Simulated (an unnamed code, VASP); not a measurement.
**GdO: VASP and the unnamed code over several settings**

```xyz
2
Lattice="3.1133 0.0000 0.0000 -1.5566 2.6962 0.0000 0.0000 0.0000 3.0384" Properties=species:S:1:pos:R:3 pbc="T T T"
Gd    0.0000    0.0000    0.0000
O     1.5566    0.8987    1.5192
```

Single points on this cell with VASP 6.6.1 and the unnamed code. Each row is one pair of runs. Alike in all rows: smearing: fermi-dirac, width 0.05 eV; the unnamed code's potentials, cutoff: unnamed-code PAW, 420 eV.

```csv
level,spin,k mesh,"VASP's potentials, cutoff","gap on the k mesh at the Fermi level (eV), VASP","gap on the k mesh at the Fermi level (eV), the unnamed code"
PBE,off,10 × 10 × 9,"VASP PAW PBE potentials, release 64 (Gd, O), 800 eV",none,none
PBEsol-based global hybrid,"collinear, typed start",5 × 5 × 5,"VASP PAW PBE potentials, release 64 (Gd, O), 520 eV",none,none
PBE0,"collinear, typed start",5 × 5 × 5,"VASP PAW PBE potentials, release 64 (Gd, O), 520 eV",none,none
```

A gap of «none» marks a metal or a gap that the smearing closes.

In some rows the two programs ended in different magnetic states.

The k mesh is coarse in some rows, so the values compare programs but aren't converged. Neither program's run includes spin-orbit coupling. Noted on the unnamed code's runs: the magnetic or orbital state may not be the lowest.

The unnamed code was a development build.
